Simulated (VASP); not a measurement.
# Cr: single point with BLYP

Cr:

```
Cr
1.0
    -1.43966    1.43966    1.43966
     1.43966   -1.43966    1.43966
     1.43966    1.43966   -1.43966
Cr
1
Direct
  0.00000 0.00000 0.00000
```

```yaml
Program: VASP 6.6.1
Task: single point
Functional: BLYP
Potentials_or_basis: VASP PAW PBE potentials, release 64 (Cr_pv)
Cutoff: 520 eV
k_mesh: 25 × 25 × 25
Occupations: fermi-dirac, width 0.1 eV
Spin: no spin polarisation
Dipole_correction: no
Further_INCAR_settings: ALGO = Normal; EDIFF = 1e-06; NBANDS = 12
```

- Pressure: -0.1 GPa
- Band gap on the k mesh: zero (band 6 reaches 13.23 eV, above the bottom of band 7 at 10.07 eV)

Levels at points of the mesh, in eV from the Fermi level:
```tsv
k point	band 3	band 4	band 5	band 6	band 7	band 8	band 9	band 10
(0.00, 0.00, 0.00)	-42.61	-7.53	-0.92	-0.92	-0.92	1.11	1.11	6.78
```

Wall time 22 s on 1 thread of Intel(R) Xeon(R) 6975P-C (Granite Rapids) (shared host), peak memory 0.17 GiB.

Caveat: the PAW data sets were made with another functional, which shifts forces and pressure a little; the run has no spin polarisation. Spin polarisation is off, so any magnetic state and its effect on volume and gap are missing.
